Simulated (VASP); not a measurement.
Wanted: the native input for a VASP 6.6.1 run.

```yaml
Task: single point
Functional: PBE
Potentials_or_basis: VASP PAW PBE potentials, release 64 (Mo_sv, Se)
Cutoff: 500 eV
k_mesh: 4 × 3 × 3
Occupations: gaussian, width 0.15 eV
Spin: collinear spin
Starting_moments: "[1.0, 0.0, 0.0, 0.0] μB"
Dipole_correction: no
Further_INCAR_settings: ALGO = Normal; EDIFF = 1e-06; NBANDS = 28
```

The structure of MoSe3 lies in POSCAR:

```
MoSe3
1.0
    3.7173523709      0.0000000000      0.0000000000
    0.0000000000      3.9303055066      0.0000000000
    0.0000000000      0.0000000000      6.3650021716
Mo Se
1 3
Direct
    0.0000000000      0.5000000000      0.2486412415
    0.5000000000      0.0000000000      0.4449883785
    0.0000000000      0.0000000000     -0.0043356967
    0.5000000000      0.5000000000      0.9773711366
```

The cell was built from a structure type or drawn by symmetry, and may not be a known phase.

The input as run:

INCAR

```
  PREC = Accurate
  ENCUT = 500
  EDIFF = 1E-6
  ISMEAR = 0
  SIGMA = 0.15
  LREAL = F
  LASPH = T
  NELM = 200
  ALGO = Normal
  ISIF = 2
  LWAVE = F
  LCHARG = T
  ISPIN = 2
  MAGMOM = 1 0 0 0
  LORBIT = 11
  LMAXMIX = 4
  GGA = PE
  LELF = T
  LVHAR = T
  NBANDS = 28
  GGA_COMPAT = F
```

KPOINTS

```
regular mesh
0
Gamma
  4 3 3
```

Potentials or basis: VASP PAW PBE potentials, release 64 (Mo_sv, Se).

The run is started by

```bash
$ cat potpaw_PBE.64/Mo_sv/POTCAR potpaw_PBE.64/Se/POTCAR > POTCAR
$ mpirun -np 1 vasp_std > vasp.out
```

It gave:

The pressure is 1.2 GPa. The largest force is 0.363 eV/Å, the net moment is 0.99 μB per cell and the site moments are Mo +0.86; Se +0.04, -0.03, -0.02 μB. The valence electrons inside the program's atomic spheres are Mo 12.24; Se 3.73, 3.83 (each value once).

Caveat: the k points lie up to 0.53 Å⁻¹ apart; this functional lacks dispersion, which binds the layers, so the pressure and a relaxed spacing across them are unreliable.

Run time: 38 s on 1 thread of AMD EPYC 9R45 96-Core Processor (Zen 5) (shared host), peak memory 0.21 GiB.
